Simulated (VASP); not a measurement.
A run of VASP 6.6.1 is set up as follows.

File POSCAR:

```
MnS
1.0
    0.0000000000     -2.7950000000     -2.7950000000
   -5.5900000000     -2.7950000000     -2.7950000000
    0.0000000000      2.7950000000     -2.7950000000
Mn S
2 2
Direct
    0.0000000000      0.0000000000      0.0000000000
    0.0000000000      0.5000000000      0.5000000000
    0.2500000000      0.7500000000      0.5000000000
    0.2500000000      0.2500000000      0.0000000000
```

File INCAR.step1:

```
SYSTEM = MnS
PREC = Accurate
ENCUT = 520
ISMEAR = -1
SIGMA = 0.03
LREAL = .FALSE.
LASPH = .TRUE.
NELM = 100
ISYM = 0
NBANDS = 27
GGA = PE
ALGO = Normal
EDIFF = 1E-4
LWAVE = .TRUE.
LCHARG = .FALSE.
```

The input INCAR.step2:

```
SYSTEM = MnS
PREC = Accurate
ENCUT = 520
EDIFF = 1E-6
ISMEAR = -1
SIGMA = 0.03
LREAL = .FALSE.
LASPH = .TRUE.
NELM = 100
ALGO = Normal
ISIF = 2
LWAVE = .FALSE.
LCHARG = .TRUE.
METAGGA = R2SCAN
LMIXTAU = .TRUE.
LELF = .TRUE.
LVHAR = .TRUE.
ISYM = 0
NBANDS = 27
ISTART = 1
```

The input KPOINTS:

```
Automatic mesh
0
G
  7 4 6
  0 0 0
```

Potentials or basis: VASP PAW PBE potentials, release 64 (Mn_pv, S).

The run is started by

```console
$ cat potpaw_PBE.64/Mn_pv/POTCAR potpaw_PBE.64/S/POTCAR > POTCAR
$ cp INCAR.step1 INCAR
$ mpirun -np 1 vasp_std > vasp.out
$ cp INCAR.step2 INCAR
$ mpirun -np 1 vasp_std > vasp.out
```

Problem. Predict the pressure.

Solution. -21.6 GPa.

Problem. Predict the band gap on the k mesh.

Solution. Zero (band 19 reaches 5.01 eV, above the bottom of band 20 at 3.42 eV).

Caveat: the PAW data sets were made with another functional, which shifts forces and pressure a little; the run has no spin polarisation; semilocal functionals often make such compounds metallic where correlation or magnetic order opens a gap, which also shifts bond lengths. Spin polarisation is off, so any magnetic state and its effect on volume and gap are missing.

A run of the r2SCAN single point behind this (4 atoms in its input) needed 16 min of wall time on one MPI rank of AMD EPYC 7R43 (Zen 3). The host was shared, so the time is rough.
